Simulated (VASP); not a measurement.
NaLaMnMoO6:

```
Na La Mn Mo O
1.0
     0.00000    3.86259    3.86259
     3.86259    0.00000    3.86259
     3.86259    3.86259    0.00000
Na La Mn Mo O
1 1 1 1 6
Direct
  0.25000 0.25000 0.25000
  0.75000 0.75000 0.75000
  0.50000 0.50000 0.50000
  0.00000 0.00000 0.00000
  0.74662 0.25338 0.25338
  0.25338 0.25338 0.74662
  0.25338 0.74662 0.25338
  0.74662 0.25338 0.74662
  0.74662 0.74662 0.25338
  0.25338 0.74662 0.74662
```

| Item | Value |
| --- | --- |
| Program | VASP 6.6.1 |
| Task | relaxation of cell and atoms |
| Functional | r2SCAN |
| Potentials or basis | VASP PAW PBE potentials, release 64 (Na_pv, La, Mn_pv, Mo_sv, O) |
| Cutoff | 600 eV |
| k mesh | 5 × 5 × 5 |
| Occupations | fermi-dirac, width 0.05 eV |
| Spin | collinear spin, ferromagnetic start |
| Starting moments | [0.0, 0.0, 4.0, 1.0, 0.0, 0.0, 0.0, 0.0, 0.0, 0.0] μB |

At the start: pressure -2.4 GPa; volume 11.53 Å³/atom.

**Question.** How do energy, volume and symmetry change on relaxing?

**Answer.** Over 6 steps the energy falls by 2.3 meV/atom and the volume is 11.36 Å³/atom (-1.4 %); space group F-43m (No. 216, to 0.1 Å) before and after; moment 1.22 μB per cell.

The path:
```
step  energy change (eV)  largest force (eV/Å)  pressure (GPa)  volume (Å³)
   1              0.0000                0.3266           -2.41       115.26
   2             -0.0115                0.1467            2.28       112.39
   3             -0.0226                0.0648            0.23       113.55
   4             -0.0226                0.0581            0.32       113.51
   5             -0.0225                0.0534           -0.24       113.78
   6             -0.0229                0.0086            0.07       113.63
```

Final structure:
```xyz
10
Lattice="0.0000 3.8443 3.8443 3.8443 0.0000 3.8443 3.8443 3.8443 0.0000" Properties=species:S:1:pos:R:3 pbc="T T T"
Na    1.9222    1.9222    1.9222
La    5.7665    5.7665    5.7665
Mn    3.8443    3.8443    3.8443
Mo    0.0000    0.0000    0.0000
O     1.9590    3.8443    3.8443
O     3.8443    3.8443    1.9590
O     3.8443    1.9590    3.8443
O     3.8443    5.7297    3.8443
O     3.8443    3.8443    5.7297
O     5.7297    3.8443    3.8443
```

Caveat: the PAW data sets were made with another functional, which shifts forces and pressure a little; a cell with one magnetic atom can't hold antiferromagnetic order, which such compounds often take.

Time and hardware: the r2SCAN cell relaxation behind this (10 atoms in its input) took 19 min on 2 MPI ranks of Intel Xeon 6975P-C (Granite Rapids). Launch command: `mpirun -np 2 vasp_std > vasp.out`. The host was shared, so the time is rough.
